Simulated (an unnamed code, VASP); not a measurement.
# Two plane-wave programs on InSb3

```
CELL_PARAMETERS angstrom
0.00000 -4.81384 0.00000
0.00000 0.00000 -4.81384
11.12767 0.00000 0.00000
ATOMIC_POSITIONS crystal
In 0.00000 0.00000 0.32445
In 0.00000 0.00000 0.75705
Sb 0.00000 0.50000 0.10815
Sb 0.00000 0.50000 0.54075
Sb 0.50000 0.50000 0.32445
Sb 0.50000 0.50000 0.75705
Sb 0.50000 0.00000 0.10815
Sb 0.50000 0.00000 0.54075
```

Alike in both runs: task single point; functional PBE; k mesh 10 × 10 × 5; occupations gaussian, width 0.15 eV; no spin polarisation.

|  | VASP | unnamed code |
| --- | --- | --- |
| version | VASP 6.6.1 | unnamed code |
| potentials or method | VASP PAW PBE potentials, release 64 (In_d, Sb) | scalar-relativistic, plane waves, PAW |
| plane-wave cutoff (eV) | 520 | 420 |
| valence electrons in the cell | 56 | 116 |

|  | VASP | unnamed code | unnamed code less VASP |
| --- | --- | --- | --- |
| gap on the k mesh at the Fermi level (eV) | none | none | - |
| pressure (GPa) | -2.5 | -2.4 | +0.08 |
| traceless stress, the component that is largest in VASP (GPa) | 0.47 | 0.46 | -0.007 |
| rms of the force components (eV/Å) | 0.138 | 0.137 | -0.0005 |

Atom by atom the forces differ by 0.002 eV/Å (rms over components). A gap of «none» marks a metal or a gap that the smearing closes. VASP's potentials hold 56 valence electrons a cell and the unnamed code's 116, so a difference there can come from the potentials and not from the codes.

Spin-orbit coupling is off throughout.

Time and hardware:

- unnamed code: 50 s of wall time on 2 threads of an Intel Xeon Platinum 8175M (Skylake/Cascade Lake), started by `dft run input.yaml --threads 2 --pin off --max-ram 5120MiB --backend cpu --events-out ev --progress --plain --runs-dir out`.

Each run was timed once on a host shared with other jobs, which can slow it. A run may also have computed things that aren't shown. The unnamed code was a development build. These times show the scale of the cost.
